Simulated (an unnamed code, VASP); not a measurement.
SbO4 in VASP and in the unnamed code

INCAR

```
SYSTEM = SbO4
PREC = Accurate
ENCUT = 600
EDIFF = 1E-6
ISMEAR = 0
SIGMA = 0.1
LREAL = .FALSE.
LASPH = .TRUE.
NELM = 60
ALGO = Normal
ISIF = 3
LWAVE = .FALSE.
LCHARG = .FALSE.
GGA = PE
IBRION = 2
NSW = 90
EDIFFG = -0.04
```

The input KPOINTS:

```
Automatic mesh
0
G
  6 6 4
  0 0 0
```

The input POSCAR:

```
SbO4
1.0
    3.9674280000      0.0000000000      0.0000000000
   -1.9837140000      3.4358934400      0.0000000000
    0.0000000000      0.0000000000      5.0600774100
Sb O
1 4
Direct
    0.0000000000      0.0000000000      0.0000000000
    0.3333333300      0.6666666700      0.6643883500
    0.3333333300      0.6666666700      0.3356116500
    0.6666666700      0.3333333300      0.3356116500
    0.6666666700      0.3333333300      0.6643883500
```

Input for the unnamed code:

```yaml
crystal:
  lattice:
    - [3.967428, 0.0, 0.0]
    - [-1.983714, 3.43589344, 0.0]
    - [0.0, 0.0, 5.06007741]
  atoms:
    - { symbol: Sb, position: [0.0, 0.0, 0.0] }
    - { symbol: O, position: [0.33333333, 0.66666667, 0.66438835] }
    - { symbol: O, position: [0.33333333, 0.66666667, 0.33561165] }
    - { symbol: O, position: [0.66666667, 0.33333333, 0.33561165] }
    - { symbol: O, position: [0.66666667, 0.33333333, 0.66438835] }
basis:
  ecutwfc: 420
kpoints:
  mp_grid: { grid: [6, 6, 4] }
hamiltonian:
  xc: pbe
scf:
  occupations: { method: gaussian, width: 0.1 }
  lower_state_search: "off"
output:
  forces: true
  stress: true
  eigenvalues: true
relax:
  adjacent_minimum: "off"
  f_tol: 0.04
  max_steps: 70
  cell: { stress_tol: 0.4 }
```

Alike in both runs: task relaxation of cell and atoms; functional PBE; k mesh 6 × 6 × 4; occupations gaussian, width 0.1 eV; no spin polarisation.

|  | VASP | unnamed code |
| --- | --- | --- |
| version | VASP 6.6.1 | unnamed code |
| potentials or method | VASP PAW PBE potentials, release 64 (Sb, O), cutoff 600 eV | scalar-relativistic, plane waves, PAW |
| valence electrons in the cell | 29 | 39 |

VASP gave:

```
gap on the k mesh at the Fermi level, each at its own relaxed structure (eV)  : none
relaxed volume (Å³/atom)                                                      : 11.60
relaxed length of the cell vector where the two differ most in proportion (Å) : 4.286
```

Task: What did the unnamed code give for the same quantities?

Result: gap on the k mesh at the Fermi level, each at its own relaxed structure (eV): none; relaxed volume (Å³/atom): 11.70; relaxed length of the cell vector where the two differ most in proportion (Å): 4.300.

A gap of «none» marks a metal or a gap that the smearing closes. VASP's potentials hold 29 valence electrons a cell and the unnamed code's 39, so a difference there can come from the potentials and not from the codes.

Neither program's run includes spin-orbit coupling. Noted on VASP's run: the volume moved by over 15 %.

How long it took:

- unnamed code: 21 s of wall time on 1 thread of an Intel Xeon Platinum 8488C (Sapphire Rapids), started by `dft run input.yaml --threads 1 --pin off --max-ram 2560MiB --backend cpu --events-out ev --progress --plain --runs-dir out`.

Each time is that of a single run on a host shared with other jobs, which can slow it. The unnamed code's time covers its whole relaxation, of 12 steps. The unnamed code was a development build. These times show the scale of the cost.
